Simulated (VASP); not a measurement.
# CaSe (Pm-3m) in VASP: a series of runs

CaSe is run at these levels: PBE, LDA, r2SCAN; tasks: single point.

All numbers are computed with VASP 6.6.1; they aren't measurements. Logs are shortened: lines on timing, memory, paths and dates and some standing lists are left out, and cuts for length are marked.

## Step 1: The cell of the first run

The structure is cubic, space group Pm-3m (No. 221). The conventional cell has a = 3.635 Å, b = 3.635 Å, c = 3.635 Å, α = 90.00°, β = 90.00°, γ = 90.00°. Ca (site symmetry m-3m) has 8 Se at 3.15 Å and 6 Ca at 3.63 Å within 4.1 Å. Se (site symmetry m-3m) has 8 Ca at 3.15 Å and 6 Se at 3.63 Å within 4.1 Å.

## Step 2: Single point, PBE

File INCAR:

```
SYSTEM = CaSe
PREC = Accurate
ENCUT = 500
EDIFF = 1E-6
ISMEAR = 0
SIGMA = 0.01
LREAL = .FALSE.
LASPH = .TRUE.
NELM = 120
ALGO = Normal
ISIF = 2
LWAVE = .FALSE.
LCHARG = .FALSE.
GGA = PE
NBANDS = 15
GGA_COMPAT = .FALSE.
```

File KPOINTS:

```
regular mesh
0
G
  4 4 4
  0 0 0
```

File POSCAR:

```
CaSe
1.0
    3.6347849234      0.0000000000      0.0000000000
    0.0000000000      3.6347849234      0.0000000000
    0.0000000000      0.0000000000      3.6347849234
Ca Se
1 1
Direct
    0.0000000000      0.0000000000      0.0000000000
    0.5000000000      0.5000000000      0.5000000000
```

Potentials or basis: VASP PAW PBE potentials, release 64 (Ca_sv, Se).

Launch:

```console
> cat potpaw_PBE.64/Ca_sv/POTCAR potpaw_PBE.64/Se/POTCAR > POTCAR
> mpirun -np 1 vasp_std > vasp.out
```

OUTCAR:

```text
SYSTEM = CaSe
   PREC = Accurate
   ENCUT = 500
   EDIFF = 1E-6
   ISMEAR = 0
   LREAL = .FALSE.
   LASPH = .TRUE.
   NELM = 120
   ISIF = 2
   GGA = PE

 ion  position               nearest neighbor table
   1  0.000  0.000  0.000-
   2  0.500  0.500  0.500-

  LATTYP: Found a simple cubic cell.
 ALAT       =     3.6347849234

  Lattice vectors:

 A1 = (   3.6347849234,   0.0000000000,   0.0000000000)
 A2 = (   0.0000000000,   3.6347849234,   0.0000000000)
 A3 = (   0.0000000000,   0.0000000000,   3.6347849234)

Analysis of symmetry for initial positions (statically):
=====================================================================
 Subroutine PRICEL returns:
 Original cell was already a primitive cell.

 Routine SETGRP: Setting up the symmetry group for a
 simple cubic supercell.

 Subroutine GETGRP returns: Found 48 space group operations
 (whereof 48 operations were pure point group operations)
 out of a pool of 48 trial point group operations.

The static configuration has the point symmetry O_h .

Analysis of symmetry for dynamics (positions and initial velocities):
=====================================================================
 Subroutine PRICEL returns:
 Original cell was already a primitive cell.

 Routine SETGRP: Setting up the symmetry group for a
 simple cubic supercell.

 Subroutine GETGRP returns: Found 48 space group operations
 (whereof 48 operations were pure point group operations)
 out of a pool of 48 trial point group operations.

The dynamic configuration has the point symmetry O_h .

 Subroutine INISYM returns: Found 48 space group operations
 (whereof 48 operations are pure point group operations),
 and found     1 'primitive' translations

----------------------------------------------------------------------------------------

                                     Primitive cell

  volume of cell :      48.0215

  direct lattice vectors                    reciprocal lattice vectors
     3.634784923  0.000000000  0.000000000     0.275119442  0.000000000  0.000000000
     0.000000000  3.634784923  0.000000000     0.000000000  0.275119442  0.000000000
     0.000000000  0.000000000  3.634784923     0.000000000  0.000000000  0.275119442

  length of vectors
     3.634784923  3.634784923  3.634784923     0.275119442  0.275119442  0.275119442

  position of ions in fractional coordinates (direct lattice)
     0.000000000  0.000000000  0.000000000
     0.500000000  0.500000000  0.500000000

  ion indices of the primitive-cell ions
   primitive index   ion index
                 1           1
                 2           2

----------------------------------------------------------------------------------------

 KPOINTS: regular mesh

Automatic generation of k-mesh.
 Grid dimensions read from file:
 generate k-points for:    4    4    4

 Generating k-lattice:

  Cartesian coordinates                     Fractional coordinates (reciprocal lattice)
     0.068779861  0.000000000  0.000000000     0.250000000  0.000000000  0.000000000
     0.000000000  0.068779861  0.000000000     0.000000000  0.250000000  0.000000000
     0.000000000  0.000000000  0.068779861     0.000000000  0.000000000  0.250000000

  Length of vectors
     0.068779861  0.068779861  0.068779861

  Shift w.r.t. Gamma in fractional coordinates (k-lattice)
     0.000000000  0.000000000  0.000000000

 Subroutine IBZKPT returns following result:
 ===========================================

 Found     10 irreducible k-points:

 Following reciprocal coordinates:
            Coordinates               Weight
  0.000000  0.000000  0.000000      1.000000
  0.250000  0.000000  0.000000      6.000000
  0.500000  0.000000  0.000000      3.000000
  0.250000  0.250000  0.000000     12.000000
  0.500000  0.250000  0.000000     12.000000
  0.500000  0.500000  0.000000      3.000000
  0.250000  0.250000  0.250000      8.000000
  0.500000  0.250000  0.250000     12.000000
  0.500000  0.500000  0.250000      6.000000
  0.500000  0.500000  0.500000      1.000000
   k-points           NKPTS =     10   k-points in BZ     NKDIM =     10   number of bands    NBANDS=     15
   number of dos      NEDOS =    301   number of ions     NIONS =      2
   total plane-waves  NPLWV =  21952
   dimension x,y,z NGX =    28 NGY =   28 NGZ =   28
   dimension x,y,z NGXF=    56 NGYF=   56 NGZF=   56
   ions per type =               1   1
   NGX,Y,Z   is equivalent  to a cutoff of  12.81, 12.81, 12.81 a.u.
   NGXF,Y,Z  is equivalent  to a cutoff of  25.61, 25.61, 25.61 a.u.
 SYSTEM =  CaSe
   PREC   = accura    normal or accurate (medium, high low for compatibility)
   ISTART =      0    job   : 0-new  1-cont  2-samecut
   ICHARG =      2    charge: 1-file 2-atom 10-const
   ISPIN  =      1    spin polarized calculation?
   LNONCOLLINEAR =      F non collinear calculations
   LSORBIT =      F    spin-orbit coupling
   LASPH  =      T    aspherical Exc in radial PAW
   ENCUT  =  500.0 eV  36.75 Ry    6.06 a.u.   6.63  6.63  6.63*2*pi/ulx,y,z
   NELM   =    120;   NELMIN=  2; NELMDL= -5     # of ELM steps
   EDIFF  = 0.1E-05   stopping-criterion for ELM
   LREAL  =      F    real-space projection
   EDIFFG = 0.1E-04   stopping-criterion for IOM
   NSW    =      0    number of steps for IOM
   IBRION =     -1    ionic relax: 0-MD 1-quasi-New 2-CG
   NFREE  =      0    steps in history (QN), initial steepest desc. (CG)
   ISIF   =      2    stress and relaxation
   ISYM   =      2    0-nonsym 1-usesym 2-fastsym
   POTIM  = 0.5000    time-step for ionic-motion
   TEBEG  =    0.0;   TEEND  =   0.0 temperature during run
   PSTRESS=    0.0 pullay stress
   NELECT =      16.0000    total number of electrons
   NUPDOWN=      -1.0000    fix difference up-down
   EMIN   =  10.00;   EMAX   =-10.00  energy-range for DOS
   EFERMI =   0.00;   METHOD = LEGACY
   ISMEAR =     0;   SIGMA  =   0.01  broadening in eV -4-tet -1-fermi 0-gaus
   EFERMI_NEDOS =   21; number of points for ismear=-14 and -15
   IALGO  =     38    algorithm
   IMIX   =      4    mixing-type and parameters
     AMIX     =   0.40;   BMIX     =  1.00
     AMIX_MAG =   1.60;   BMIX_MAG =  1.00
  volume/ion in A,a.u.               =      24.01       162.03
  Fermi-wavevector in a.u.,A,eV,Ry     =   1.134931  2.144709 17.525233  1.288068
  Thomas-Fermi vector in A             =   2.271635
   LORBIT       =      0    0 simple, 1 ext, 2 COOP (PROOUT), +10 PAW based schemes
   GGA     = PE    functional components
   LHFCALC =     F    Hartree Fock is set to
   AEXX    =    0.0000 exact exchange contribution
   IVDW    =     0    specifies the selected vdW correction
   LEPSILON=     F    determine dielectric tensor
   LRPA    =     F    only Hartree local field effects (RPA)
 non-spin polarized calculation
 Gauss-broadening in eV      SIGMA  =   0.01
  energy-cutoff  :      500.00
  volume of cell :       48.02
 maximum number of plane-waves:      1234
 NGX is ok and might be reduce to    28
   NGX = 13   NGY = 13   NGZ = 13

 number of electron      16.0000007 magnetization

 Free energy of the ion-electron system (eV)
  ---------------------------------------------------
  ext. energy  EPLUGINS =         0.00000000
  ---------------------------------------------------
  free energy    TOTEN  =        -8.72862724 eV

  energy without entropy =       -8.72862724  energy(sigma->0) =       -8.72862724

 E-fermi :   4.3714     XC(G=0):  -9.5723

 val. band max:        4.2838275459   @ k =   0.5000   0.5000   0.0000
 cond. band min:       5.0141202713   @ k =   0.5000   0.5000   0.0000
 fundamental gap:      0.7302927254
 Fermi energy:         4.3713991440

 k-point     1 :       0.0000    0.0000    0.0000
  band No.  band energies     occupation
      1     -37.0849      2.00000
      2     -18.0225      2.00000
      3     -18.0225      2.00000
      4     -18.0225      2.00000
      5      -8.7504      2.00000
      6       3.4139      2.00000
      7       3.4139      2.00000
      8       3.4139      2.00000
      9       5.3347      0.00000
     10       5.3347      0.00000
     11       6.3526      0.00000
     12       8.6174      0.00000
     13       8.6174      0.00000
     14       8.6174      0.00000
     15      13.3788      0.00000

 k-point     2 :       0.2500    0.0000    0.0000
  band No.  band energies     occupation
      1     -37.0786      2.00000
      2     -18.1151      2.00000
      3     -18.0139      2.00000
      4     -18.0139      2.00000
      5      -8.4081      2.00000
      6       0.8500      2.00000
      7       3.3241      2.00000
      8       3.3241      2.00000
      9       5.7284      0.00000
     10       6.7119      0.00000
     11       8.5440      0.00000
     12       8.7383      0.00000
     13       8.9411      0.00000
     14       8.9411      0.00000
     15      12.0081      0.00000

 k-point     3 :       0.5000    0.0000    0.0000
  band No.  band energies     occupation
      1     -37.0722      2.00000
      2     -18.2053      2.00000
      3     -18.0053      2.00000
      4     -18.0053      2.00000
      5      -8.0072      2.00000
      6      -0.6453      2.00000
      7       3.2273      2.00000
      8       3.2273      2.00000
      9       6.2575      0.00000
     10       8.8668      0.00000
     11       8.9006      0.00000
     12       9.0430      0.00000
     13       9.5455      0.00000
     14       9.5455      0.00000
     15      10.7150      0.00000

 k-point     4 :       0.2500    0.2500    0.0000
  band No.  band energies     occupation
      1     -37.0724      2.00000
      2     -18.1069      2.00000
      3     -18.0942      2.00000
      4     -18.0059      2.00000
      5      -8.1520      2.00000
      6       0.9689      2.00000
      7       1.5873      2.00000
      8       3.4927      2.00000
      9       6.2746      0.00000
     10       7.5067      0.00000
     11       7.8598      0.00000
     12       7.9745      0.00000
     13       9.2132      0.00000
     14      10.5209      0.00000
     15      12.3871      0.00000

 k-point     5 :       0.5000    0.2500    0.0000
  band No.  band energies     occupation
      1     -37.0661      2.00000
      2     -18.1855      2.00000
      3     -18.0861      2.00000
      4     -17.9980      2.00000
      5      -7.8613      2.00000
      6      -0.0686      2.00000
      7       1.7750      2.00000
      8       3.6581      2.00000
      9       6.0705      0.00000
     10       7.7241      0.00000
     11       7.9996      0.00000
     12       8.5446      0.00000
     13       8.8801      0.00000
     14      10.4374      0.00000
     15      11.5350      0.00000

 k-point     6 :       0.5000    0.5000    0.0000
  band No.  band energies     occupation
      1     -37.0600      2.00000
      2     -18.1655      2.00000
      3     -18.1655      2.00000
      4     -17.9907      2.00000
      5      -7.7001      2.00000
      6       0.7162      2.00000
      7       0.7162      2.00000
      8       4.2838      2.00000
      9       5.0141      0.00000
     10       7.1846      0.00000
     11       7.4131      0.00000
     12       7.4131      0.00000
     13       9.5946      0.00000
     14      10.4468      0.00000
     15      13.4202      0.00000

 k-point     7 :       0.2500    0.2500    0.2500
  band No.  band energies     occupation
      1     -37.0663      2.00000
      2     -18.0979      2.00000
      3     -18.0834      2.00000
      4     -18.0834      2.00000
      5      -7.9224      2.00000
      6       1.4234      2.00000
      7       1.6087      2.00000
      8       1.6087      2.00000
      9       7.0495      0.00000
     10       7.0495      0.00000
     11       7.9220      0.00000
     12       9.0393      0.00000
     13       9.0393      0.00000
     14       9.7252      0.00000
     15      13.3107      0.00000

 k-point     8 :       0.5000    0.2500    0.2500
  band No.  band energies     occupation
      1     -37.0602      2.00000
      2     -18.1690      2.00000
      3     -18.0791      2.00000
      4     -18.0725      2.00000
      5      -7.6621      2.00000
      6       0.2717      2.00000
      7       1.6221      2.00000
      8       2.1490      2.00000
      9       6.7845      0.00000
     10       6.8354      0.00000
     11       7.5087      0.00000
     12       9.3742      0.00000
     13       9.7817      0.00000
     14      10.8582      0.00000
     15      11.2425      0.00000

 k-point     9 :       0.5000    0.5000    0.2500
  band No.  band energies     occupation
      1     -37.0542      2.00000
      2     -18.1524      2.00000
      3     -18.1524      2.00000
      4     -18.0655      2.00000
      5      -7.4373      2.00000
      6       0.6473      2.00000
      7       0.6473      2.00000
      8       1.9778      2.00000
      9       6.1121      0.00000
     10       7.6244      0.00000
     11       7.6244      0.00000
     12       9.1938      0.00000
     13       9.6294      0.00000
     14      10.3952      0.00000
     15      11.5309      0.00000

 k-point    10 :       0.5000    0.5000    0.5000
  band No.  band energies     occupation
      1     -37.0483      2.00000
      2     -18.1392      2.00000
      3     -18.1392      2.00000
      4     -18.1392      2.00000
      5      -7.1313      2.00000
      6       0.5735      2.00000
      7       0.5735      2.00000
      8       0.5735      2.00000
      9       8.1109      0.00000
     10       8.1109      0.00000
     11       8.1109      0.00000
     12       9.6648      0.00000
     13       9.6648      0.00000
     14      10.0288      0.00000
     15      10.0288      0.00000

------------------------ aborting loop because EDIFF is reached ----------------------------------------

  FORCE on cell =-STRESS in cart. coord.  units (eV):
  Direction    XX          YY          ZZ          XY          YZ          ZX
  --------------------------------------------------------------------------------------
  -------------------------------------------------------------------------------------
  Total        0.3529957      0.3529957      0.3529957      0.0000000      0.0000000     -0.0000000
  in kB       11.7772498     11.7772498     11.7772498      0.0000000      0.0000000     -0.0000000
  external PRESSURE =      11.7772498 kB  Pullay stress =       0.0000000 kB

 VOLUME and BASIS-vectors are now :
 -----------------------------------------------------------------------------
  energy-cutoff  :      500.00
  volume of cell :       48.02
      direct lattice vectors                 reciprocal lattice vectors
     3.634784923  0.000000000  0.000000000     0.275119442  0.000000000  0.000000000
     0.000000000  3.634784923  0.000000000     0.000000000  0.275119442  0.000000000
     0.000000000  0.000000000  3.634784923     0.000000000  0.000000000  0.275119442

 POSITION                                       TOTAL-FORCE (eV/Angst)
 -----------------------------------------------------------------------------------
      0.00000      0.00000      0.00000         0.000000      0.000000      0.000000
      1.81739      1.81739      1.81739         0.000000      0.000000      0.000000
 -----------------------------------------------------------------------------------
    total drift:                               -0.000000      0.000000      0.000000

  FREE ENERGIE OF THE ION-ELECTRON SYSTEM (eV)
  ---------------------------------------------------
  free  energy   TOTEN  =        -8.7286272362 eV

  energy  without entropy=       -8.7286272362  energy(sigma->0) =       -8.72862724
```

Wall time 8.5 s (1 thread of AMD EPYC 7R43 (Zen 3), shared host); peak memory 0.12 GiB.

Results:

```
Free energy            : -8.7286 eV
Pressure               : 1.2 GPa
Band gap on the k mesh : 0.73 eV
```

Caveat: the k points lie up to 0.43 Å⁻¹ apart. A k mesh can miss the band edges.

## Step 3: Single point, LDA

File INCAR:

```
PREC = Accurate
ENCUT = 500
EDIFF = 1E-6
ISMEAR = 0
SIGMA = 0.01
LREAL = False
LASPH = True
NELM = 120
ALGO = Normal
ISIF = 2
LWAVE = False
LCHARG = True
LELF = True
LVHAR = True
NBANDS = 15
GGA_COMPAT = False
```

File KPOINTS:

```
regular mesh
0
Gamma
  4 4 4
```

POSCAR is that of step 2.

Potentials or basis: VASP PAW LDA potentials, release 64 (Ca_sv, Se).

Launch:

```console
> cat potpaw_LDA.64/Ca_sv/POTCAR potpaw_LDA.64/Se/POTCAR > POTCAR
> mpirun -np 1 vasp_std > vasp.out
```

It took 7.2 s on 1 thread of AMD EPYC 7R43 (Zen 3), shared host; peak memory 0.1 GiB.

Results (log left out):

* Free energy: -9.8272 eV
* Pressure: -3.3 GPa
* Band gap on the k mesh: 0.57 eV

Levels at points of the mesh, in eV from the valence-band top:
```tsv
k point	band 5	band 6	band 7	band 8	band 9	band 10	band 11	band 12
(0.00, 0.00, 0.00)	-13.06	-0.87	-0.87	-0.87	0.90	0.90	1.84	4.24
(0.50, 0.00, 0.00)	-12.31	-4.98	-1.08	-1.08	1.81	4.45	4.49	4.66
(0.50, 0.50, 0.00)	-12.02	-3.58	-3.58	0.00	0.57	2.77	3.03	3.03
(0.50, 0.50, 0.50)	-11.45	-3.74	-3.74	-3.74	3.71	3.71	3.71	5.30
```

Caveat: the k points lie up to 0.43 Å⁻¹ apart. A k mesh can miss the band edges.

(Continued in part 2 of 2.)
